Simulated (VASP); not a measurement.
Here is a VASP 6.6.1 calculation.

Contents of INCAR:

```
SYSTEM = Cr
  ALGO = Normal
  EDIFF = 1E-7
  EDIFFG = -0.002
  ENCUT = 500
  GGA = PE
  GGA_COMPAT = .FALSE.
  IBRION = 2
  ISIF = 3
  ISMEAR = 0
  LASPH = .TRUE.
  LCHARG = .FALSE.
  LREAL = .FALSE.
  LWAVE = .FALSE.
  NELM = 120
  NELMIN = 4
  NSW = 100
  PREC = Accurate
  SIGMA = 0.1
```

File KPOINTS:

```
k-points
0
G
  20 20 20
  0 0 0
```

The input POSCAR:

```
Cr
1.0
   -1.4244740891      1.4244740891      1.4244740891
    1.4244740891     -1.4244740891      1.4244740891
    1.4244740891      1.4244740891     -1.4244740891
Cr
1
Direct
    0.0000000000      0.0000000000      0.0000000000
```

Potentials or basis: VASP PAW PBE potentials, release 64 (Cr_pv).

Launch:

```console
$ cat potpaw_PBE.64/Cr_pv/POTCAR > POTCAR
$ mpirun -np 1 vasp_std > vasp.out
```

(1) Estimate the relaxed volume.

(2) Predict the relaxed cell.

## Answers

(1) 11.52 Å³/atom.

(2) a = 2.464 Å, b = 2.464 Å, c = 2.464 Å, α = 109.47°, β = 109.47°, γ = 109.47°.

Caveat: the run has no spin polarisation.

Time and hardware: the PBE cell relaxation behind this took 40 s of wall time on one MPI rank of Intel Xeon 8481C. The host was shared with other jobs.
